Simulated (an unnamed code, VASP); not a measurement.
**Two plane-wave programs on TaN**

File INCAR:

```
PREC     = Accurate       # precision mode
ENCUT    = 700            # plane-wave cutoff, eV
EDIFF    = 1E-6           # SCF threshold, eV
ISMEAR   = 0              # smearing method
SIGMA    = 0.15           # smearing width, eV
LREAL    = False          # projectors in reciprocal space
LASPH    = True           # aspherical terms in the spheres
NELM     = 120            # most SCF steps
ALGO     = Normal         # electronic algorithm
ISIF     = 2              # what is computed and relaxed
LWAVE    = False          # write WAVECAR
LCHARG   = False          # write CHGCAR
GGA      = PE             # functional
NBANDS   = 26             # bands
GGA_COMPAT= False
```

KPOINTS

```
Automatic mesh
0
Gamma
  14 14 10
```

POSCAR

```
TaN
1.0
    0.0000000000     -2.2081122572     -2.2081122572
    0.0000000000      2.2081122572     -2.2081122572
    4.4162245144      0.0000000000      0.0000000000
Ta N
2 2
Direct
    0.5000000000      0.5000000000     -0.0205209401
    0.0000000000      0.0000000000      0.5205209401
    0.5000000000      0.5000000000      0.4536255461
    0.0000000000      0.0000000000      0.0463744539
```

Input for the unnamed code:

```yaml
crystal:
  lattice:
    - [0.0, -2.2081122572, -2.2081122572]
    - [0.0, 2.2081122572, -2.2081122572]
    - [4.4162245144, 0.0, 0.0]
  atoms:
    - { symbol: Ta, position: [0.5, 0.5, -0.0205209401] }
    - { symbol: Ta, position: [0.0, 0.0, 0.5205209401] }
    - { symbol: "N", position: [0.5, 0.5, 0.4536255461] }
    - { symbol: "N", position: [0.0, 0.0, 0.0463744539] }
basis:
  ecutwfc: 520.0
kpoints:
  mp_grid: { grid: [14, 14, 10] }
hamiltonian:
  xc: pbe
  pseudopotentials: { kind: paw, paw: { folder: soft_1 } }
scf:
  occupations: { method: gaussian, width: 0.15 }
output:
  forces: true
  stress: true
  eigenvalues: true
```

Change from the starting cell: mode 1 frozen in at -0.205 Å and mode 2 at +0.000 Å (largest displacements).

Alike in both runs: task single point; functional PBE; k mesh 14 × 14 × 10; occupations gaussian, width 0.15 eV; no spin polarisation.

```csv
,VASP,unnamed code
version,VASP 6.6.1,unnamed code
potentials or method,"VASP PAW PBE potentials, release 64 (Ta_sv_GW, N)","scalar-relativistic, plane waves, PAW"
plane-wave cutoff (eV),700,520
valence electrons in the cell,36,36
```

```tsv
	VASP	unnamed code	unnamed code less VASP
gap on the k mesh at the Fermi level (eV)	none	none	-
pressure (GPa)	1.4	1.3	-0.11
traceless stress, the component that is largest in VASP (GPa)	16.68	16.62	-0.062
rms of the force components (eV/Å)	0.640	0.629	-0.0104
```

Atom by atom the forces differ by 0.011 eV/Å (rms over components). A gap of «none» marks a metal or a gap that the smearing closes.

Spin-orbit coupling is off throughout.

Cost of the runs:

- unnamed code: 12 s of wall time on 2 threads of an Arm Neoverse N1, started by `dft run input.yaml --threads 2 --pin off --max-ram 4096MiB --backend cpu --events-out ev --progress --plain --runs-dir out`.

Each time is that of a single run on a host shared with other jobs, which can slow it. A time includes anything else that the run computed. The unnamed code was a development build.
